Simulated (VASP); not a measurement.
Input of a VASP 6.6.1 run:

File POSCAR:

```
CO2
1.0
   -2.2540098289      2.2540098289      3.3330446540
    2.2540098289     -2.2540098289      3.3330446540
    2.2540098289      2.2540098289     -3.3330446540
C O
2 4
Direct
    0.0000000000      0.0000000000      0.0000000000
    0.7500000000      0.2500000000      0.5000000000
    0.3750000000      0.2224564639      0.3474564639
    0.9724564639      0.6250000000      0.8474564639
    0.7775435361      0.1250000000      0.1525435361
    0.8750000000      0.0275435361      0.6525435361
```

Contents of INCAR.step1:

```
SYSTEM = CO2
  ALGO = Normal
  EDIFF = 1E-4
  ENCUT = 520
  GGA = PE
  ISMEAR = 0
  LASPH = .True.
  LCHARG = .False.
  LREAL = .False.
  LWAVE = .True.
  NBANDS = 25
  NELM = 60
  PREC = Accurate
  SIGMA = 0.1
```

The input INCAR.step2:

```
SYSTEM = CO2
  ALGO = Normal
  EDIFF = 1E-6
  ENCUT = 520
  ISIF = 2
  ISMEAR = 0
  ISTART = 1
  LASPH = .True.
  LCHARG = .False.
  LMIXTAU = .True.
  LREAL = .False.
  LWAVE = .False.
  METAGGA = R2SCAN
  NBANDS = 25
  NELM = 60
  PREC = Accurate
  SIGMA = 0.1
```

The input KPOINTS:

```
k-points
0
Gamma
  6 6 6
  0 0 0
```

Potentials or basis: VASP PAW PBE potentials, release 64 (C, O).

The run is started by

```console
$ cat potpaw_PBE.64/C/POTCAR potpaw_PBE.64/O/POTCAR > POTCAR
$ cp INCAR.step1 INCAR
$ mpirun -np 1 vasp_std > vasp.out
$ cp INCAR.step2 INCAR
$ mpirun -np 1 vasp_std > vasp.out
```

**Question.** Estimate the pressure.

**Answer.** -30.9 GPa.

**Question.** Predict the largest force.

**Answer.** 0.345 eV/Å.

Forces in eV/Å, atoms in the order of the input:
```
C    0.000  0.000  0.000
C    0.000  0.000  0.000
O    0.345  0.000  0.000
O    0.000  0.345  0.000
O    0.000 -0.345  0.000
O   -0.345  0.000  0.000
```

Caveat: the stress differs along the axes, from -37 to -28 GPa; the PAW data sets were made with another functional, which shifts forces and pressure a little.

The r2SCAN single point behind this (6 atoms in its input) took 5.6 min of wall time on one MPI rank of Intel Xeon 8259CL. The host was shared with other jobs.
